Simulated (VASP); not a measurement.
# Be2CN (P3m1) in VASP: notebook

Be2CN is run at these levels: PBE; tasks: single point, relaxation of cell and atoms.

All numbers are computed with VASP 6.6.1; they aren't measurements. Logs are shortened: lines on timing, memory, paths and dates and some standing lists are left out, and cuts for length are marked.

## 1. The cell of the first run

It takes space group P3m1 (No. 156, trigonal). Conventional cell: a = 2.804 Å, b = 2.804 Å, c = 4.645 Å, α = 90.00°, β = 90.00°, γ = 120.00°. Within 2.3 Å of Be (site symmetry 3m) lie 3 N at 1.71 Å and 1 C at 1.75 Å. Be (site symmetry 3m) has 1 N at 1.70 Å and 3 C at 1.75 Å within 2.3 Å. C (site symmetry 3m) has 4 Be at 1.75 Å within 2.3 Å. Within 2.3 Å of N (site symmetry 3m) lie 4 Be at 1.70 to 1.71 Å.

## 2. Single point, PBE

Contents of INCAR:

```
  PREC = Accurate
  ENCUT = 520
  EDIFF = 1E-6
  ISMEAR = 0
  SIGMA = 0.1
  LREAL = False
  LASPH = True
  NELM = 100
  ALGO = Normal
  ISIF = 2
  LWAVE = False
  LCHARG = False
  GGA = PE
  NBANDS = 14
```

Contents of KPOINTS:

```
Automatic mesh
0
Gamma
  6 6 4
```

Contents of POSCAR:

```
Be2CN
1.0
    2.8042218200      0.0000000000      0.0000000000
   -1.4021109100      2.4285273300      0.0000000000
    0.0000000000      0.0000000000      4.6449013800
Be C N
2 1 1
Direct
    0.0000000000      0.0000000000      0.0000000000
    0.3333333300      0.6666666700      0.5166264300
    0.0000000000      0.0000000000      0.3758960300
    0.3333333300      0.6666666700      0.8820809100
```

Potentials or basis: VASP PAW PBE potentials, release 64 (Be, C, N).

Run with:

```sh
cat potpaw_PBE.64/Be/POTCAR potpaw_PBE.64/C/POTCAR potpaw_PBE.64/N/POTCAR > POTCAR
mpirun -np 1 vasp_std > vasp.out
```

OUTCAR:

```text
PREC = Accurate
   ENCUT = 520
   EDIFF = 1E-6
   ISMEAR = 0
   LREAL = False
   LASPH = True
   NELM = 100
   ISIF = 2
   GGA = PE

 ion  position               nearest neighbor table
   1  0.000  0.000  0.000-   4 1.71   4 1.71   4 1.71   3 1.75
   2  0.333  0.667  0.517-   4 1.70   3 1.75   3 1.75   3 1.75
   3  0.000  0.000  0.376-   1 1.75   2 1.75   2 1.75   2 1.75
   4  0.333  0.667  0.882-   2 1.70   1 1.71   1 1.71   1 1.71

  LATTYP: Found a hexagonal cell.
 ALAT       =     2.8042218200
 C/A-ratio  =     1.6563958482

  Lattice vectors:

 A1 = (   2.8042218200,   0.0000000000,   0.0000000000)
 A2 = (  -1.4021109100,   2.4285273300,   0.0000000000)
 A3 = (   0.0000000000,   0.0000000000,   4.6449013800)

Analysis of symmetry for initial positions (statically):
=====================================================================
 Subroutine PRICEL returns:
 Original cell was already a primitive cell.

 Routine SETGRP: Setting up the symmetry group for a
 hexagonal supercell.

 Subroutine GETGRP returns: Found  6 space group operations
 (whereof  6 operations were pure point group operations)
 out of a pool of 24 trial point group operations.

The static configuration has the point symmetry C_3v.

Analysis of symmetry for dynamics (positions and initial velocities):
=====================================================================
 Subroutine PRICEL returns:
 Original cell was already a primitive cell.

 Routine SETGRP: Setting up the symmetry group for a
 hexagonal supercell.

 Subroutine GETGRP returns: Found  6 space group operations
 (whereof  6 operations were pure point group operations)
 out of a pool of 24 trial point group operations.

The dynamic configuration has the point symmetry C_3v.

 Subroutine INISYM returns: Found  6 space group operations
 (whereof  6 operations are pure point group operations),
 and found     1 'primitive' translations

----------------------------------------------------------------------------------------

                                     Primitive cell

  volume of cell :      31.6324

  direct lattice vectors                    reciprocal lattice vectors
     2.804221820  0.000000000  0.000000000     0.356605170  0.205886091  0.000000000
    -1.402110910  2.428527330  0.000000000     0.000000000  0.411772183  0.000000000
     0.000000000  0.000000000  4.644901380     0.000000000  0.000000000  0.215289824

[... 98 lines left out ...]
   NUPDOWN=      -1.0000    fix difference up-down
   EMIN   =  10.00;   EMAX   =-10.00  energy-range for DOS
   EFERMI =   0.00;   METHOD = LEGACY
   ISMEAR =     0;   SIGMA  =   0.10  broadening in eV -4-tet -1-fermi 0-gaus
   EFERMI_NEDOS =   21; number of points for ismear=-14 and -15
   IALGO  =     38    algorithm
   IMIX   =      4    mixing-type and parameters
     AMIX     =   0.40;   BMIX     =  1.00
     AMIX_MAG =   1.60;   BMIX_MAG =  1.00
  volume/ion in A,a.u.               =       7.91        53.37
  Fermi-wavevector in a.u.,A,eV,Ry     =   1.217153  2.300086 20.156521  1.481462
  Thomas-Fermi vector in A             =   2.352483
   LORBIT       =      0    0 simple, 1 ext, 2 COOP (PROOUT), +10 PAW based schemes
   GGA     = PE    functional components
   LHFCALC =     F    Hartree Fock is set to
   AEXX    =    0.0000 exact exchange contribution
   IVDW    =     0    specifies the selected vdW correction
   LEPSILON=     F    determine dielectric tensor
   LRPA    =     F    only Hartree local field effects (RPA)
 non-spin polarized calculation
 Gauss-broadening in eV      SIGMA  =   0.10
  energy-cutoff  :      520.00
  volume of cell :       31.63
 maximum number of plane-waves:       865
 NGX is ok and might be reduce to    24
   NGX = 11   NGY = 11   NGZ = 17

 number of electron      13.0000000 magnetization

 Free energy of the ion-electron system (eV)
  ---------------------------------------------------
  ext. energy  EPLUGINS =         0.00000000
  ---------------------------------------------------
  free energy    TOTEN  =       -22.09805758 eV

  energy without entropy =      -22.08161092  energy(sigma->0) =      -22.08983425

 E-fermi :   3.9322     XC(G=0): -10.9658

 val. band max:        3.8563835812   @ k =   0.1667   0.0000   0.2500
 cond. band min:       3.9482142284   @ k =  -0.1667   0.5000   0.2500
 fundamental gap:      0.0918306473
 Fermi energy:         3.9322024923

 k-point     1 :       0.0000    0.0000    0.0000
  band No.  band energies     occupation
      1     -10.8424      2.00000
      2      -7.1256      2.00000
      3      -1.9400      2.00000
      4       4.2950      0.00000
      5       4.2950      0.00000
      6       5.6052      0.00000
      7       6.3317      0.00000
      8       6.3317      0.00000
      9      13.6984      0.00000
     10      15.6495      0.00000
     11      15.6495      0.00000
     12      16.4150      0.00000
     13      17.0777      0.00000
     14      18.3552      0.00000
[... 377 lines left out ...]
      1      -8.4814      2.00000
      2      -4.8271      2.00000
      3       0.0267      2.00000
      4       0.1053      2.00000
      5       0.1107      2.00000
      6       0.3250      2.00000
      7       3.5579      2.00000
      8       4.2420      0.00001
      9      14.2673      0.00000
     10      15.2139      0.00000
     11      15.5730      0.00000
     12      15.6097      0.00000
     13      20.4745      0.00000
     14      20.7822      0.00000

------------------------ aborting loop because EDIFF is reached ----------------------------------------

  FORCE on cell =-STRESS in cart. coord.  units (eV):
  Direction    XX          YY          ZZ          XY          YZ          ZX
  --------------------------------------------------------------------------------------
  -------------------------------------------------------------------------------------
  Total        2.0227797      2.0227797      1.8958799      0.0000000      0.0000000      0.0000000
  in kB      102.4536224    102.4536221     96.0261592      0.0000000      0.0000000      0.0000000
  external PRESSURE =     100.3111346 kB  Pullay stress =       0.0000000 kB

 VOLUME and BASIS-vectors are now :
 -----------------------------------------------------------------------------
  energy-cutoff  :      520.00
  volume of cell :       31.63
      direct lattice vectors                 reciprocal lattice vectors
     2.804221820  0.000000000  0.000000000     0.356605170  0.205886091  0.000000000
    -1.402110910  2.428527330  0.000000000     0.000000000  0.411772183  0.000000000
     0.000000000  0.000000000  4.644901380     0.000000000  0.000000000  0.215289824

 POSITION                                       TOTAL-FORCE (eV/Angst)
 -----------------------------------------------------------------------------------
      0.00000      0.00000      0.00000         0.000000     -0.000000     -2.090031
     -0.00000      1.61902      2.39968         0.000000     -0.000000      1.826607
      0.00000      0.00000      1.74600         0.000000     -0.000000     -0.091387
     -0.00000      1.61902      4.09718        -0.000000      0.000000      0.354811
 -----------------------------------------------------------------------------------
    total drift:                                0.000010     -0.000006      0.000054

  FREE ENERGIE OF THE ION-ELECTRON SYSTEM (eV)
  ---------------------------------------------------
  free  energy   TOTEN  =       -22.0980575814 eV

  energy  without entropy=      -22.0816109164  energy(sigma->0) =      -22.08983425
```

stdout:

```text
POSCAR found type information on POSCAR BeC N
 POSCAR found :  3 types and       4 ions
 scaLAPACK will be used
 LDA part: xc-table for (Slater+PW92), standard interpolation
 POSCAR, INCAR and KPOINTS ok, starting setup
 FFT: planning ... GRIDC
 FFT: planning ... GRID_SOFT
 FFT: planning ... GRID
 WAVECAR not read
 entering main loop
```

Run time: 9.2 s. Hardware: 1 thread of Intel Xeon 6975P-C, shared host; peak memory 0.15 GiB.

Results:

| Quantity | Value |
| --- | --- |
| Free energy | -22.0981 eV |
| Pressure | 10.0 GPa |
| Largest force | 2.090 eV/Å |

Forces on the atoms (eV/Å):
```
Be   0.000  0.000 -2.090
Be   0.000  0.000  1.827
C    0.000  0.000 -0.091
N    0.000  0.000  0.355
```

Caveat: the k points lie up to 0.43 Å⁻¹ apart; forces of over 1 eV/Å act on the atoms, so gaps and moduli don't describe the material at rest.

## 3. Relaxation of cell and atoms, PBE

Contents of INCAR:

```
SYSTEM = Be2CN
PREC = Accurate
ENCUT = 600
EDIFF = 1E-7
ISMEAR = 0
SIGMA = 0.1
LREAL = .FALSE.
LASPH = .TRUE.
NELM = 60
ALGO = Normal
ISIF = 3
LWAVE = .FALSE.
LCHARG = .FALSE.
GGA = PE
IBRION = 2
NSW = 90
EDIFFG = -0.04
```

Contents of KPOINTS:

```
regular mesh
0
G
  6 6 4
  0 0 0
```

POSCAR is that of step 2.

Potentials or basis: VASP PAW PBE potentials, release 64 (Be, C, N).

Run with:

```sh
cat potpaw_PBE.64/Be/POTCAR potpaw_PBE.64/C/POTCAR potpaw_PBE.64/N/POTCAR > POTCAR
mpirun -np 1 vasp_std > vasp.out
```

Run time: 3.9 min. Hardware: 1 thread of Intel Xeon 6975P-C, shared host; peak memory 0.17 GiB.

Results (log left out):

| Quantity | Value |
| --- | --- |
| Free energy | -22.8711 eV |
| Relaxed volume | 7.82 Å³/atom |
| Relaxed cell | a = 3.036 Å, b = 3.036 Å, c = 3.921 Å, α = 90.00°, β = 90.00°, γ = 120.00° |
| Space group after relaxing (to 0.05 Å) | P-6m2 (No. 187) |
| Energy gained by relaxing | 192.8 meV/atom |
| Ionic steps | 46 |
| Pressure after relaxing | 0.4 GPa |
| Largest force after relaxing | 0.025 eV/Å |

Forces in eV/Å, atoms in the order of the input:
```
Be   0.000  0.000  0.025
Be   0.000  0.000 -0.017
C    0.000  0.000 -0.018
N    0.000  0.000  0.011
```

Stress tensor (GPa, compression positive):
```
0.42 0.00 0.00
0.00 0.42 0.00
0.00 0.00 0.30
```

Step by step:
```csv
step,energy change (eV),largest force (eV/Å),pressure (GPa),volume (Å³)
1,0.0000,2.0911,9.89,31.63
3,-0.3795,0.7372,-6.36,35.00
5,-0.4628,0.3243,1.07,33.21
7,-0.4724,0.1221,-0.30,33.32
9,-0.4758,0.1651,-0.11,33.25
11,-0.4779,0.0757,0.22,33.14
13,-0.4811,0.2182,0.10,33.24
15,-0.4822,0.2079,0.03,33.27
17,-0.4905,0.2376,-0.34,33.41
19,-0.4678,1.4218,-3.16,33.83
21,-0.5200,1.1321,-2.66,33.74
23,-0.5236,1.0751,-2.34,33.70
25,-0.5243,1.0692,-2.51,33.72
27,-0.5264,1.0517,-2.51,33.71
29,-0.5354,0.9748,-2.52,33.67
31,-0.5648,0.6925,-2.47,33.51
33,-0.6074,0.3480,-1.13,32.89
35,-0.6670,0.3309,-0.60,32.31
37,-0.5950,1.5564,11.16,29.53
39,-0.7472,0.4153,3.70,30.64
41,-0.7618,0.3182,0.54,31.17
43,-0.7681,0.0878,-0.11,31.31
45,-0.7708,0.0665,0.08,31.32
46,-0.7714,0.0250,0.38,31.29
```

Final structure:
```xyz
4
Lattice="3.0356 0.0000 0.0000 -1.5178 2.6289 0.0000 0.0000 0.0000 3.9212" Properties=species:S:1:pos:R:3 pbc="T T T"
Be    0.0000    0.0000    3.6978
Be    0.0000    1.7526    1.7430
C     0.0000    0.0000    1.7395
N     0.0000    1.7526    3.6996
```

Levels at points of the mesh, in eV from the Fermi level:
```csv
k point,band 2,band 3,band 4,band 5,band 6,band 7,band 8,band 9,band 10
"(0.00, 0.00, 0.00)",-9.35,-6.64,-1.93,-1.93,1.24,1.24,2.30,8.44,9.43
"(0.50, 0.00, 0.00)",-10.18,-4.26,-4.00,-3.66,-2.33,-1.24,0.34,7.46,11.27
"(0.00, 0.00, 0.50)",-12.06,-1.36,-1.36,-0.96,-0.95,0.55,0.55,9.96,10.17
"(0.50, 0.00, 0.50)",-9.98,-5.96,-5.68,-2.69,-1.23,0.53,1.11,8.72,9.69
```

Caveat: the k points lie up to 0.40 Å⁻¹ apart in the final cell.

## 4. Single point, PBE, collinear spin, ferromagnetic start

Contents of INCAR:

```
SYSTEM = Be2CN
ALGO = Normal ; EDIFF = 1E-6
ENCUT = 520 ; GGA = PE
ISIF = 2 ; ISMEAR = 0
ISPIN = 2 ; LASPH = .TRUE.
LCHARG = .FALSE. ; LORBIT = 11
LREAL = .FALSE. ; LWAVE = .FALSE.
MAGMOM = 0 0 1 1 ; NBANDS = 18
NELM = 150 ; PREC = Accurate
SIGMA = 0.1
```

Contents of KPOINTS:

```
k-points
0
G
  6 6 4
  0 0 0
```

POSCAR is that of step 3.

Run with:

```sh
cat potpaw_PBE.64/Be/POTCAR potpaw_PBE.64/C/POTCAR potpaw_PBE.64/N/POTCAR > POTCAR
mpirun -np 1 vasp_std > vasp.out
```

Run time: 27 s. Hardware: 1 thread of Intel Xeon 6975P-C, shared host; peak memory 0.17 GiB.

It converged, with:

```yaml
Free_energy: -22.1001 eV
Pressure: 10.1 GPa
Largest_force: 1.918 eV/Å
Net_moment: 0.37 μB per cell
Site_moments: Be +0.04, +0.02; C +0.10; N +0.12 μB
Valence_electrons_inside_the_program's_atomic_spheres: Be 1.31, 1.36; C 2.35; N 3.72
```

Forces in eV/Å, atoms in the order of the input:
```
Be   0.000  0.000 -1.918
Be   0.000  0.000  1.898
C    0.000  0.000 -0.227
N    0.000  0.000  0.247
```

Stress tensor (GPa, compression positive):
```
 9.47  0.00  0.00
 0.00  9.47  0.00
 0.00  0.00 11.44
```

Levels at points of the mesh, in eV from the Fermi level:
Spin up:
```csv
k point,band 3,band 4,band 5,band 6,band 7,band 8,band 9,band 10
"(0.00, 0.00, 0.00)",-5.92,0.26,0.26,1.56,2.36,2.36,9.74,11.72
"(0.50, 0.00, 0.00)",-5.02,-3.42,-2.72,-1.62,-1.09,0.79,8.97,9.23
"(0.00, 0.00, 0.50)",-2.38,-2.17,0.46,0.46,2.08,2.08,10.57,12.34
"(0.50, 0.00, 0.50)",-5.12,-5.06,-1.11,-0.91,-0.29,0.00,8.00,9.06
```
Spin down:
| k point | band 3 | band 4 | band 5 | band 6 | band 7 | band 8 | band 9 | band 10 |
| --- | --- | --- | --- | --- | --- | --- | --- | --- |
| (0.00, 0.00, 0.00) | -5.74 | 0.51 | 0.51 | 1.88 | 2.52 | 2.52 | 9.85 | 11.78 |
| (0.50, 0.00, 0.00) | -4.88 | -3.26 | -2.53 | -1.43 | -0.81 | 0.96 | 9.08 | 9.30 |
| (0.00, 0.00, 0.50) | -2.22 | -1.87 | 0.72 | 0.72 | 2.22 | 2.22 | 10.70 | 12.42 |
| (0.50, 0.00, 0.50) | -4.98 | -4.92 | -0.88 | -0.77 | 0.10 | 0.13 | 8.09 | 9.11 |

Caveat: the k points lie up to 0.43 Å⁻¹ apart; forces of over 1 eV/Å act on the atoms, so gaps and moduli don't describe the material at rest.

## 5. Overview

```csv
task,spin,cell,cutoff (eV),gap on the mesh (eV),pressure (GPa),largest force (eV/Å)
single point,off,as given,520,none,10.0,2.09
relaxation of cell and atoms,off,relaxed,600,none,0.4,0.03
single point,"collinear, ferromagnetic start",as given,520,none,10.1,1.92
```

Alike in all rows: level PBE; potentials or basis VASP PAW PBE potentials, release 64 (Be, C, N); k mesh 6 × 6 × 4; smearing gaussian 0.1 eV.

Caveats: all runs use coarse meshes; forces of over 1 eV/Å act on the atoms, so gaps and moduli don't describe the material at rest (some runs).

Total energies depend on the potentials used, so only differences within one code and one set of settings carry meaning.
